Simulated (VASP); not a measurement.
# FeO (Fm-3m) in VASP: a series of runs

FeO is run at these levels: revPBE, PBE; tasks: single point.

Everything below comes from runs of VASP 6.6.1. Logs are shortened: lines on timing, memory, paths and dates and some standing lists are left out, and cuts for length are marked.

### 1 The cell of the first run

The structure is cubic, space group Fm-3m (No. 225). The conventional cell has a = 4.311 Å, b = 4.311 Å, c = 4.311 Å, α = 90.00°, β = 90.00°, γ = 90.00°. Within 2.9 Å of Fe (site symmetry m-3m) lie 6 O at 2.16 Å. O (site symmetry m-3m) has 6 Fe at 2.16 Å within 2.9 Å.

### 2 Single point, revPBE, collinear spin, ferromagnetic start

File INCAR:

```
SYSTEM = FeO
PREC     = Accurate       ! precision mode
ENCUT    = 600            ! plane-wave cutoff, eV
EDIFF    = 1E-6           ! SCF threshold, eV
ISMEAR   = 0              ! smearing method
SIGMA    = 0.3            ! smearing width, eV
LREAL    = .FALSE.        ! projectors in reciprocal space
LASPH    = .TRUE.         ! aspherical terms in the spheres
NELM     = 200            ! most SCF steps
ALGO     = Normal         ! electronic algorithm
ISIF     = 2              ! what is computed and relaxed
LWAVE    = .FALSE.        ! write WAVECAR
LCHARG   = .FALSE.        ! write CHGCAR
ISPIN    = 2              ! spin polarisation
MAGMOM   = 4.5 0          ! initial moments
LORBIT   = 11             ! projections on sites
LMAXMIX  = 4              ! l up to which the mixer works
GGA      = RE             ! functional
NBANDS   = 18             ! bands
GGA_COMPAT= .FALSE.
```

File KPOINTS:

```
regular mesh
0
G
  7 7 7
  0 0 0
```

File POSCAR:

```
FeO
1.0
    0.0000000000      2.1554000000      2.1554000000
    2.1554000000      0.0000000000      2.1554000000
    2.1554000000      2.1554000000      0.0000000000
Fe O
1 1
Direct
    0.0000000000      0.0000000000      0.0000000000
    0.5000000000      0.5000000000      0.5000000000
```

Potentials or basis: VASP PAW PBE potentials, release 64 (Fe, O).

Run with:

```
> cat potpaw_PBE.64/Fe/POTCAR potpaw_PBE.64/O/POTCAR > POTCAR
> mpirun -np 1 vasp_std > vasp.out
```

OUTCAR:

```text
SYSTEM = FeO
   PREC = Accurate
   ENCUT = 600
   EDIFF = 1E-6
   ISMEAR = 0
   LREAL = .FALSE.
   LASPH = .TRUE.
   NELM = 200
   ISIF = 2
   ISPIN = 2
   LORBIT = 11
   GGA = RE

 ion  position               nearest neighbor table
   1  0.000  0.000  0.000-   2 2.16   2 2.16   2 2.16   2 2.16   2 2.16   2 2.16
   2  0.500  0.500  0.500-   1 2.16   1 2.16   1 2.16   1 2.16   1 2.16   1 2.16

  LATTYP: Found a face centered cubic cell.
 ALAT       =     4.3108000000

  Lattice vectors:

 A1 = (   0.0000000000,   2.1554000000,   2.1554000000)
 A2 = (   2.1554000000,   0.0000000000,   2.1554000000)
 A3 = (   2.1554000000,   2.1554000000,   0.0000000000)

Analysis of symmetry for initial positions (statically):
=====================================================================
 Subroutine PRICEL returns:
 Original cell was already a primitive cell.

 Routine SETGRP: Setting up the symmetry group for a
 face centered cubic supercell.

 Subroutine GETGRP returns: Found 48 space group operations
 (whereof 48 operations were pure point group operations)
 out of a pool of 48 trial point group operations.

The static configuration has the point symmetry O_h .

Analysis of symmetry for dynamics (positions and initial velocities):
=====================================================================
 Subroutine PRICEL returns:
 Original cell was already a primitive cell.

 Routine SETGRP: Setting up the symmetry group for a
 face centered cubic supercell.

 Subroutine GETGRP returns: Found 48 space group operations
 (whereof 48 operations were pure point group operations)
 out of a pool of 48 trial point group operations.

The dynamic configuration has the point symmetry O_h .

Analysis of structural, dynamic, and magnetic symmetry:
=====================================================================
 Subroutine PRICEL returns:
 Original cell was already a primitive cell.

 Routine SETGRP: Setting up the symmetry group for a
 face centered cubic supercell.

 Subroutine GETGRP returns: Found 48 space group operations
 (whereof 48 operations were pure point group operations)
 out of a pool of 48 trial point group operations.

The overall configuration has the point symmetry O_h .

 Subroutine INISYM returns: Found 48 space group operations
 (whereof 48 operations are pure point group operations),
 and found     1 'primitive' translations

----------------------------------------------------------------------------------------

                                     Primitive cell

  volume of cell :      20.0269

  direct lattice vectors                    reciprocal lattice vectors
     0.000000000  2.155400000  2.155400000    -0.231975503  0.231975503  0.231975503
     2.155400000  0.000000000  2.155400000     0.231975503 -0.231975503  0.231975503
     2.155400000  2.155400000  0.000000000     0.231975503  0.231975503 -0.231975503

  length of vectors
     3.048195912  3.048195912  3.048195912     0.401793358  0.401793358  0.401793358

  position of ions in fractional coordinates (direct lattice)
     0.000000000  0.000000000  0.000000000
     0.500000000  0.500000000  0.500000000

  ion indices of the primitive-cell ions
   primitive index   ion index
                 1           1
                 2           2

----------------------------------------------------------------------------------------

 KPOINTS: regular mesh

Automatic generation of k-mesh.
 Grid dimensions read from file:
 generate k-points for:    7    7    7

 Generating k-lattice:

  Cartesian coordinates                     Fractional coordinates (reciprocal lattice)
    -0.033139358  0.033139358  0.033139358     0.142857143  0.000000000  0.000000000
     0.033139358 -0.033139358  0.033139358     0.000000000  0.142857143  0.000000000
     0.033139358  0.033139358 -0.033139358     0.000000000  0.000000000  0.142857143

  Length of vectors
     0.057399051  0.057399051  0.057399051

  Shift w.r.t. Gamma in fractional coordinates (k-lattice)
     0.000000000  0.000000000  0.000000000

 Subroutine IBZKPT returns following result:
 ===========================================

 Found     20 irreducible k-points:

 Following reciprocal coordinates:
            Coordinates               Weight
  0.000000  0.000000  0.000000      1.000000
  0.142857  0.000000  0.000000      8.000000
  0.285714  0.000000  0.000000      8.000000
  0.428571  0.000000  0.000000      8.000000
  0.142857  0.142857  0.000000      6.000000
  0.285714  0.142857  0.000000     24.000000
[... 12 lines left out ...]
 -0.428571  0.428571  0.142857     24.000000
 -0.285714  0.428571  0.142857     24.000000
   k-points           NKPTS =     20   k-points in BZ     NKDIM =     20   number of bands    NBANDS=     18
   number of dos      NEDOS =    301   number of ions     NIONS =      2
   total plane-waves  NPLWV =  13824
   dimension x,y,z NGX =    24 NGY =   24 NGZ =   24
   dimension x,y,z NGXF=    48 NGYF=   48 NGZF=   48
   ions per type =               1   1
   NGX,Y,Z   is equivalent  to a cutoff of  13.09, 13.09, 13.09 a.u.
   NGXF,Y,Z  is equivalent  to a cutoff of  26.18, 26.18, 26.18 a.u.
 SYSTEM =  FeO
   PREC   = accura    normal or accurate (medium, high low for compatibility)
   ISTART =      0    job   : 0-new  1-cont  2-samecut
   ICHARG =      2    charge: 1-file 2-atom 10-const
   ISPIN  =      2    spin polarized calculation?
   LNONCOLLINEAR =      F non collinear calculations
   LSORBIT =      F    spin-orbit coupling
   LASPH  =      T    aspherical Exc in radial PAW
   ENCUT  =  600.0 eV  44.10 Ry    6.64 a.u.   6.09  6.09  6.09*2*pi/ulx,y,z
   NELM   =    200;   NELMIN=  2; NELMDL= -5     # of ELM steps
   EDIFF  = 0.1E-05   stopping-criterion for ELM
   LREAL  =      F    real-space projection
   EDIFFG = 0.1E-04   stopping-criterion for IOM
   NSW    =      0    number of steps for IOM
   IBRION =     -1    ionic relax: 0-MD 1-quasi-New 2-CG
   NFREE  =      0    steps in history (QN), initial steepest desc. (CG)
   ISIF   =      2    stress and relaxation
   ISYM   =      2    0-nonsym 1-usesym 2-fastsym
   POTIM  = 0.5000    time-step for ionic-motion
   TEBEG  =    0.0;   TEEND  =   0.0 temperature during run
   PSTRESS=    0.0 pullay stress
   NELECT =      14.0000    total number of electrons
   NUPDOWN=      -1.0000    fix difference up-down
   EMIN   =  10.00;   EMAX   =-10.00  energy-range for DOS
   EFERMI =   0.00;   METHOD = LEGACY
   ISMEAR =     0;   SIGMA  =   0.30  broadening in eV -4-tet -1-fermi 0-gaus
   EFERMI_NEDOS =   21; number of points for ismear=-14 and -15
   IALGO  =     38    algorithm
   IMIX   =      4    mixing-type and parameters
     AMIX     =   0.40;   BMIX     =  1.00
     AMIX_MAG =   1.60;   BMIX_MAG =  1.00
  volume/ion in A,a.u.               =      10.01        67.57
  Fermi-wavevector in a.u.,A,eV,Ry     =   1.452935  2.745650 28.722187  2.111021
  Thomas-Fermi vector in A             =   2.570260
   LORBIT       =     11    0 simple, 1 ext, 2 COOP (PROOUT), +10 PAW based schemes
   GGA     = RE    functional components
   LHFCALC =     F    Hartree Fock is set to
   AEXX    =    0.0000 exact exchange contribution
   IVDW    =     0    specifies the selected vdW correction
   LEPSILON=     F    determine dielectric tensor
   LRPA    =     F    only Hartree local field effects (RPA)
 spin polarized calculation
 Gauss-broadening in eV      SIGMA  =   0.30
  energy-cutoff  :      600.00
  volume of cell :       20.03
 maximum number of plane-waves:       676
   NGX = 13   NGY = 13   NGZ = 13

 number of electron      13.9999999 magnetization       3.9974038

 Free energy of the ion-electron system (eV)
  ---------------------------------------------------
  ext. energy  EPLUGINS =         0.00000000
  ---------------------------------------------------
  free energy    TOTEN  =       -14.27371377 eV

  energy without entropy =      -14.21098683  energy(sigma->0) =      -14.24235030

 E-fermi :   6.3126     XC(G=0): -12.0471

 val. band max:        6.3031112139   @ k =   0.2857   0.0000   0.0000
 cond. band min:       6.3225699245   @ k =  -0.2857   0.1429   0.0000
 fundamental gap:      0.0194587106
 Fermi energy:         6.3125540215

 spin component 1

 k-point     1 :       0.0000    0.0000    0.0000
  band No.  band energies     occupation
      1     -14.4662      1.00000
      2       2.4240      1.00000
      3       2.4240      1.00000
      4       2.4240      1.00000
      5       2.5192      1.00000
      6       2.5192      1.00000
[... 10 lines left out ...]
     17      27.0347      0.00000
     18      30.1055      0.00000
[... 379 lines left out ...]
 k-point    20 :      -0.2857    0.4286    0.1429
  band No.  band energies     occupation
      1     -13.2437      1.00000
      2      -0.7476      1.00000
      3      -0.5778      1.00000
      4      -0.0286      1.00000
      5       2.9809      1.00000
      6       3.3049      1.00000
[... 10 lines left out ...]
     17      34.7350      0.00000
     18      35.0808      0.00000
 Fermi energy:         6.3125540215

 spin component 2

 k-point     1 :       0.0000    0.0000    0.0000
  band No.  band energies     occupation
      1     -13.9393      1.00000
      2       3.0760      1.00000
      3       3.0760      1.00000
      4       3.0760      1.00000
      5       5.6185      0.99947
      6       5.6188      0.99946
[... 10 lines left out ...]
     17      28.6856      0.00000
     18      31.1650      0.00000
[... 379 lines left out ...]
 k-point    20 :      -0.2857    0.4286    0.1429
  band No.  band energies     occupation
      1     -12.6663      1.00000
      2       0.0733      1.00000
      3       0.0805      1.00000
      4       1.1154      1.00000
      5       6.0631      0.88018
      6       6.5602      0.12152
[... 10 lines left out ...]
     17      35.1065      0.00000
     18      35.9901      0.00000

------------------------ aborting loop because EDIFF is reached ----------------------------------------

  FORCE on cell =-STRESS in cart. coord.  units (eV):
  Direction    XX          YY          ZZ          XY          YZ          ZX
  --------------------------------------------------------------------------------------
  -------------------------------------------------------------------------------------
  Total        0.4885553      0.4885553      0.4885553      0.0000000      0.0000000     -0.0000000
  in kB       39.0850524     39.0850524     39.0850524      0.0000000      0.0000000     -0.0000000
  external PRESSURE =      39.0850524 kB  Pullay stress =       0.0000000 kB

 VOLUME and BASIS-vectors are now :
 -----------------------------------------------------------------------------
  energy-cutoff  :      600.00
  volume of cell :       20.03
      direct lattice vectors                 reciprocal lattice vectors
     0.000000000  2.155400000  2.155400000    -0.231975503  0.231975503  0.231975503
     2.155400000  0.000000000  2.155400000     0.231975503 -0.231975503  0.231975503
     2.155400000  2.155400000  0.000000000     0.231975503  0.231975503 -0.231975503

 POSITION                                       TOTAL-FORCE (eV/Angst)
 -----------------------------------------------------------------------------------
      0.00000      0.00000      0.00000         0.000000      0.000000      0.000000
      2.15540      2.15540      2.15540        -0.000000     -0.000000     -0.000000
 -----------------------------------------------------------------------------------
    total drift:                                0.000000     -0.000000      0.000000

  FREE ENERGIE OF THE ION-ELECTRON SYSTEM (eV)
  ---------------------------------------------------
  free  energy   TOTEN  =       -14.2737137727 eV

  energy  without entropy=      -14.2109868302  energy(sigma->0) =      -14.24235030

 total charge

# of ion       s       p       d       tot
------------------------------------------
    1        0.285   0.356   6.082   6.723
    2        1.557   3.447   0.000   5.003
--------------------------------------------------
tot          1.842   3.803   6.082  11.727

 magnetization (x)

# of ion       s       p       d       tot
------------------------------------------
    1        0.027   0.020   3.575   3.622
    2        0.030   0.268   0.000   0.298
--------------------------------------------------
tot          0.057   0.288   3.575   3.920
```

Run time: 25 s. Hardware: 1 thread of Intel Xeon 8481C, shared host; peak memory 0.15 GiB.

What came out:

```yaml
Free_energy: -14.2737 eV
Pressure: 3.9 GPa
Band_gap_on_the_k_mesh: zero (filled and empty bands overlap)
Net_moment: 4.00 μB per cell
Site_moments: Fe +3.62; O +0.30 μB
Valence_electrons_inside_the_program's_atomic_spheres: Fe 6.72; O 5.00
```

Levels at points of the mesh, in eV from the Fermi level:
Spin up:
```tsv
k point	band 7	band 8	band 9	band 10	band 11	band 12
(0.00, 0.00, 0.00)	-3.79	-3.70	-3.70	0.12	15.51	17.07
```
Spin down:
```tsv
k point	band 3	band 4	band 5	band 6	band 7	band 8
(0.00, 0.00, 0.00)	-3.24	-3.24	-0.69	-0.69	-0.69	0.26
```

Caveat: the k points lie up to 0.36 Å⁻¹ apart, too coarse for converged energies and pressures of a metal; so wide a smearing shifts energies and pressures; the PAW data sets were made with another functional, which shifts forces and pressure a little; a cell with one magnetic atom can't hold antiferromagnetic order, which such compounds often take; semilocal functionals often make such compounds metallic where correlation or magnetic order opens a gap, which also shifts bond lengths. With open d or f shells a metallic result of revPBE can be an artefact of self-interaction; +U or a hybrid may open a gap.

### 3 Single point, PBE, collinear spin, ferromagnetic start

File INCAR:

```
ALGO = Normal
EDIFF = 1E-6
ENCUT = 600
GGA = PE
GGA_COMPAT = F
ISIF = 2
ISMEAR = 0
ISPIN = 2
LASPH = T
LCHARG = F
LMAXMIX = 4
LORBIT = 11
LREAL = F
LWAVE = F
MAGMOM = 4.5 0
NBANDS = 18
NELM = 200
PREC = Accurate
SIGMA = 0.3
```

File KPOINTS:

```
k-points
0
Gamma
  7 7 7
```

POSCAR is that of step 2.

Potentials or basis: VASP PAW PBE potentials, release 64 (Fe, O).

Run with:

```
> cat potpaw_PBE.64/Fe/POTCAR potpaw_PBE.64/O/POTCAR > POTCAR
> mpirun -np 1 vasp_std > vasp.out
```

OUTCAR:

```text
EDIFF = 1E-6
   ENCUT = 600
   GGA = PE
   ISIF = 2
   ISMEAR = 0
   ISPIN = 2
   LASPH = T
   LORBIT = 11
   LREAL = F
   NELM = 200
   PREC = Accurate

 ion  position               nearest neighbor table
   1  0.000  0.000  0.000-   2 2.16   2 2.16   2 2.16   2 2.16   2 2.16   2 2.16
   2  0.500  0.500  0.500-   1 2.16   1 2.16   1 2.16   1 2.16   1 2.16   1 2.16

  LATTYP: Found a face centered cubic cell.
 ALAT       =     4.3108000000

  Lattice vectors:

 A1 = (   0.0000000000,   2.1554000000,   2.1554000000)
 A2 = (   2.1554000000,   0.0000000000,   2.1554000000)
 A3 = (   2.1554000000,   2.1554000000,   0.0000000000)

Analysis of symmetry for initial positions (statically):
=====================================================================
 Subroutine PRICEL returns:
 Original cell was already a primitive cell.

[... 613 lines left out ...]
      2       2.9583      1.00000
      3       2.9583      1.00000
      4       2.9583      1.00000
      5       5.4731      0.99950
      6       5.4734      0.99950
[... 397 lines left out ...]
      5       5.9215      0.88030
      6       6.4200      0.12023
[... 10 lines left out ...]
     17      34.9823      0.00000
     18      35.8304      0.00000

------------------------ aborting loop because EDIFF is reached ----------------------------------------

  FORCE on cell =-STRESS in cart. coord.  units (eV):
  Direction    XX          YY          ZZ          XY          YZ          ZX
  --------------------------------------------------------------------------------------
  -------------------------------------------------------------------------------------
  Total       -0.0060920     -0.0060920     -0.0060920      0.0000000      0.0000000     -0.0000000
  in kB       -0.4873661     -0.4873661     -0.4873661      0.0000000      0.0000000     -0.0000000
  external PRESSURE =      -0.4873661 kB  Pullay stress =       0.0000000 kB

 VOLUME and BASIS-vectors are now :
 -----------------------------------------------------------------------------
  energy-cutoff  :      600.00
  volume of cell :       20.03
      direct lattice vectors                 reciprocal lattice vectors
     0.000000000  2.155400000  2.155400000    -0.231975503  0.231975503  0.231975503
     2.155400000  0.000000000  2.155400000     0.231975503 -0.231975503  0.231975503
     2.155400000  2.155400000  0.000000000     0.231975503  0.231975503 -0.231975503

 POSITION                                       TOTAL-FORCE (eV/Angst)
 -----------------------------------------------------------------------------------
      0.00000      0.00000      0.00000         0.000000     -0.000000      0.000000
      2.15540      2.15540      2.15540         0.000000      0.000000      0.000000
 -----------------------------------------------------------------------------------
    total drift:                                0.000000     -0.000000     -0.000000

  FREE ENERGIE OF THE ION-ELECTRON SYSTEM (eV)
  ---------------------------------------------------
  free  energy   TOTEN  =       -14.9639415760 eV

  energy  without entropy=      -14.9001364457  energy(sigma->0) =      -14.93203901

 total charge

# of ion       s       p       d       tot
------------------------------------------
    1        0.287   0.358   6.088   6.733
    2        1.553   3.439   0.000   4.992
--------------------------------------------------
tot          1.840   3.797   6.088  11.725

 magnetization (x)

# of ion       s       p       d       tot
------------------------------------------
    1        0.027   0.021   3.565   3.613
    2        0.030   0.269   0.000   0.299
--------------------------------------------------
tot          0.057   0.290   3.565   3.912
```

stdout:

```text
POSCAR found type information on POSCAR FeO
 POSCAR found :  2 types and       2 ions
 scaLAPACK will be used
 LDA part: xc-table for (Slater+PW92), standard interpolation
 POSCAR, INCAR and KPOINTS ok, starting setup
 FFT: planning ... GRIDC
 FFT: planning ... GRID_SOFT
 FFT: planning ... GRID
 WAVECAR not read
 entering main loop
```

Wall time 16 s (1 thread of Intel Xeon 8481C, shared host); peak memory 0.15 GiB.

What came out:

```
Free energy                                           : -14.9639 eV
Pressure                                              : 0.0 GPa
Band gap on the k mesh                                : zero (filled and empty bands overlap)
Net moment                                            : 3.99 μB per cell
Site moments                                          : Fe +3.61; O +0.30 μB
Valence electrons inside the program's atomic spheres : Fe 6.73; O 4.99
```

Caveat: the k points lie up to 0.36 Å⁻¹ apart, too coarse for converged energies and pressures of a metal; so wide a smearing shifts energies and pressures; a cell with one magnetic atom can't hold antiferromagnetic order, which such compounds often take; semilocal functionals often make such compounds metallic where correlation or magnetic order opens a gap, which also shifts bond lengths. With open d or f shells a metallic result of PBE can be an artefact of self-interaction; +U or a hybrid may open a gap.

The gap in the log of VASP goes by the Fermi energy; the results here count the filled bands.